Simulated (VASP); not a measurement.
Al2SiF2, 5 atoms in the cell. The structure is trigonal, space group R3m (No. 160). Conventional cell: a = 4.726 Å, b = 4.726 Å, c = 12.204 Å, α = 90.00°, β = 90.00°, γ = 120.00°. Within 2.5 Å of Al (site symmetry 3m) lie 2 F at 1.88 to 2.37 Å. Al (site symmetry 3m) has 1 F at 1.80 Å within 2.4 Å. Within 2.3 Å of Si (site symmetry 3m) lie 1 F at 1.71 Å. Within 2.4 Å of F (site symmetry 3m) lie 1 Si at 1.71 Å and 1 Al at 2.37 Å. F (site symmetry 3m) has 2 Al at 1.80 to 1.88 Å within 2.4 Å. The cell was generated, and may not be a known phase.

```yaml
Program: VASP 6.6.1
Task: single point
Functional: PBE
Potentials_or_basis: VASP PAW PBE potentials, release 64 (Al, Si, F)
Cutoff: 600 eV
k_mesh: 6 × 6 × 6
Occupations: gaussian, width 0.1 eV
Spin: no spin polarisation
Dipole_correction: no
Further_INCAR_settings: ALGO = Normal; EDIFF = 1e-06; NBANDS = 20
```

Potentials or basis: VASP PAW PBE potentials, release 64 (Al, Si, F).

Launch:

```console
$ cat potpaw_PBE.64/Al/POTCAR potpaw_PBE.64/Si/POTCAR potpaw_PBE.64/F/POTCAR > POTCAR
$ mpirun -np 1 vasp_std > vasp.out
```

Hardware: 1 thread of Intel Xeon 8481C (shared host).

Q: How long does it take, and how much memory?

A: Run time: 74 s on 1 thread of Intel Xeon 8481C (shared host), peak memory 0.26 GiB. Counts: scf iterations 14, k points 32.
